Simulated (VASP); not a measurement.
TiWN2:

```
CELL_PARAMETERS angstrom
2.83764 -0.02272 0.06293
-0.03935 4.95949 -0.04289
0.12334 -0.04853 5.68847
ATOMIC_POSITIONS crystal
Ti 0.00028 0.34182 0.49990
Ti 0.52198 0.83121 0.49499
W 0.98028 0.33271 0.99573
W 0.49124 0.83077 0.00734
N 0.50154 0.51861 0.75250
N 0.01947 0.99102 0.75556
N 0.48732 0.49323 0.25708
N 0.99791 0.99396 0.23690
```

- Program: VASP 6.6.1
- Task: relaxation of cell and atoms
- Functional: PBE
- Potentials or basis: VASP PAW PBE potentials, release 64 (Ti_sv, W_sv, N)
- Cutoff: 600 eV
- k mesh: 8 × 4 × 4
- Occupations: gaussian, width 0.2 eV
- Spin: no spin polarisation

At the start: pressure 2.2 GPa; volume 10.00 Å³/atom.

How do energy, volume and symmetry change on relaxing?

Over 12 steps the energy falls by 65.1 meV/atom and the volume is 10.05 Å³/atom (+0.5 %); space group P-6m2 (No. 187, to 0.05 Å).

The path:
| step | energy change (eV) | largest force (eV/Å) | pressure (GPa) | volume (Å³) |
| --- | --- | --- | --- | --- |
| 1 | 0.0000 | 2.0216 | 2.20 | 80.01 |
| 2 | -0.3444 | 2.2256 | -3.21 | 81.47 |
| 3 | -0.4313 | 1.0263 | -2.51 | 81.03 |
| 4 | -0.4779 | 0.9676 | 3.82 | 79.54 |
| 5 | -0.4967 | 0.4382 | 1.43 | 80.05 |
| 6 | -0.5142 | 0.2306 | -1.18 | 80.62 |
| 7 | -0.5157 | 0.1999 | -0.63 | 80.50 |
| 8 | -0.5190 | 0.1212 | 0.68 | 80.21 |
| 9 | -0.5192 | 0.0955 | 0.46 | 80.26 |
| 10 | -0.5202 | 0.0815 | -0.25 | 80.44 |
| 11 | -0.5203 | 0.0477 | -0.12 | 80.40 |
| 12 | -0.5205 | 0.0149 | 0.01 | 80.37 |

Final structure:
```
Ti W N
1.0
     2.87129   -0.00012   -0.00046
    -0.00056    4.97513    0.00074
     0.00057    0.00029    5.62595
Ti W N
2 2 4
Direct
  0.99989 0.33351 0.49991
  0.49984 0.83337 0.50002
  0.99991 0.33324 0.00000
  0.50014 0.83323 0.00003
  0.50023 0.50001 0.75771
  0.00034 0.00009 0.75770
  0.49960 0.50003 0.24230
  0.00006 0.99985 0.24232
```

Timing: the PBE cell relaxation behind this (8 atoms in its input) needed 62 min of wall time on one MPI rank of virtual AMD Turin. Launch command: `mpirun -np 1 vasp_std > vasp.out`. The host was shared, so the time is rough.
